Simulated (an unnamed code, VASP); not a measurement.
InP in VASP and in the unnamed code

Contents of INCAR:

```
SYSTEM = InP
ALGO     = Normal         ! electronic algorithm
DIPOL    = 0.5 0.5 0.396
EDIFF    = 1E-6           ! SCF threshold, eV
ENCUT    = 400            ! plane-wave cutoff, eV
GGA      = PE             ! functional
GGA_COMPAT= .False.      
IDIPOL   = 3            
ISIF     = 2              ! what is computed and relaxed
ISMEAR   = 0              ! smearing method
IVDW     = 12             ! dispersion correction
LASPH    = .True.         ! aspherical terms in the spheres
LCHARG   = .False.        ! write CHGCAR
LDIPOL   = .True.       
LREAL    = .False.        ! projectors in reciprocal space
LWAVE    = .False.        ! write WAVECAR
NBANDS   = 26             ! bands
NELM     = 120            ! most SCF steps
NELMDL   = -8           
PREC     = Accurate       ! precision mode
SIGMA    = 0.05           ! smearing width, eV
```

The input KPOINTS:

```
k-points
0
Gamma
  9 9 1
  0 0 0
```

The input POSCAR:

```
InP
1.0
    4.2027845881      0.0000000000      0.0000000000
   -2.1013922941      3.6397182199      0.0000000000
    0.0000000000      0.0000000000     18.5084778349
In P
2 2
Direct
    0.3333333333      0.6666666667      0.2703754983
    0.0000000000      1.0000000000      0.5493956837
    0.6666666667      0.3333333333      0.2431318253
    0.3333333333      0.6666666667      0.5221520108
```

Input for the unnamed code:

```yaml
crystal:
  lattice:
    - [4.2027845881, 0.0, 0.0]
    - [-2.1013922941, 3.6397182199, 0.0]
    - [0.0, 0.0, 18.5084778349]
  atoms:
    - { symbol: In, position: [0.3333333333, 0.6666666667, 0.2703754983] }
    - { symbol: P, position: [0.6666666667, 0.3333333333, 0.2431318253] }
    - { symbol: In, position: [0.0, 1.0, 0.5493956837] }
    - { symbol: P, position: [0.3333333333, 0.6666666667, 0.5221520108] }
basis:
  ecutwfc: 420
kpoints:
  mp_grid: { grid: [9, 9, 1] }
hamiltonian:
  xc: pbe
  pseudopotentials: { kind: paw, paw: { folder: soft_1 } }
  dispersion: d3bj
scf:
  occupations: { method: gaussian, width: 0.05 }
output:
  forces: true
  eigenvalues: true
efield:
  axis: 3
  dipole_correction: true
  ramp_width: 0.04
```

Alike in both runs: task single point; functional PBE; dispersion D3(BJ); k mesh 9 × 9 × 1; occupations gaussian, width 0.05 eV; no spin polarisation.

|  | VASP | unnamed code |
| --- | --- | --- |
| version | VASP 6.6.1 | unnamed code |
| potentials or method | VASP PAW PBE potentials, release 64 (In_d, P), cutoff 400 eV | scalar-relativistic, plane waves, PAW |
| valence electrons in the cell | 36 | 36 |

VASP gave:

- gap on the k mesh at the Fermi level (eV): 0.12
- least direct gap on the mesh (eV): 0.28
- rms of the force components (eV/Å): 0.035

**Question.** Estimate the unnamed code's values.

**Answer.** gap on the k mesh at the Fermi level (eV): 0.11; least direct gap on the mesh (eV): 0.28; rms of the force components (eV/Å): 0.035.

Run times:

|  | VASP | unnamed code |
| --- | --- | --- |
| wall time | not given | 4.5 s |
| run on | 1 core | 1 thread |
| processor | Intel Xeon Platinum 8488C (Sapphire Rapids) | Intel Xeon 6975P-C (Granite Rapids) |
| launch command | `mpirun -np 1 vasp_std > vasp.out` | `dft run input.yaml --threads 1 --pin off --max-ram 3072MiB --backend cpu --events-out ev --progress --plain --runs-dir out` |

Each run was timed once on a shared host, so it is rough. A run may also have computed things that aren't shown. The unnamed code was a development build.
